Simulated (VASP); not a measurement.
Write the native input for VASP 6.6.1 that does the following.

```
Task                   : single point
Functional             : PBE
Potentials or basis    : VASP PAW PBE potentials, release 64 (Sb, S)
Cutoff                 : 520 eV
k mesh                 : 12 × 8 × 4
Occupations            : gaussian, width 0.1 eV
Spin                   : no spin polarisation
Dipole correction      : no
Further INCAR settings : ALGO = Normal; EDIFF = 1e-07; NBANDS = 19
```

The structure of SbS lies in POSCAR:

```
SbS
1.0
    3.8480033024      0.0632266496      0.0541334656
    0.1323631804      4.8713544073      0.0391695932
    0.5325937714      1.1512696666      9.5238543727
Sb S
2 2
Direct
    0.2683876270      0.8065561906      0.4175074927
    0.7316123730      0.1934438094      0.5824925073
    0.7797300481      0.4256531226      0.3636139726
    0.2202699519      0.5743468774      0.6363860274
```

This cell differs from its parent crystal: strained and its atoms moved.

The input as run:

INCAR

```
SYSTEM = SbS
  PREC = Accurate
  ENCUT = 520
  EDIFF = 1E-7
  ISMEAR = 0
  SIGMA = 0.1
  LREAL = .FALSE.
  LASPH = .TRUE.
  NELM = 100
  ALGO = Normal
  ISIF = 2
  LWAVE = .FALSE.
  LCHARG = .FALSE.
  GGA = PE
  NBANDS = 19
```

KPOINTS

```
Automatic mesh
0
G
  12 8 4
  0 0 0
```

Potentials or basis: VASP PAW PBE potentials, release 64 (Sb, S).

Run with:

```console
$ cat potpaw_PBE.64/Sb/POTCAR potpaw_PBE.64/S/POTCAR > POTCAR
$ mpirun -np 1 vasp_std > vasp.out
```

It gave:

The pressure is 5.0 GPa and the largest force is 2.692 eV/Å. The band gap on the k mesh is zero (band 11 reaches 3.10 eV, above the bottom of band 12 at 0.26 eV).

Caveat: the cell differs from its parent crystal (strained and its atoms moved); spin-orbit coupling is left out, which moves the levels of the heavy elements; forces of over 1 eV/Å act on the atoms, so gaps and moduli don't describe the material at rest.

Wall time 8.3 min on 1 thread of Intel(R) Xeon(R) Platinum 8259CL CPU @ 2.50GHz (Skylake/Cascade Lake), on a shared host, peak memory 0.67 GiB.
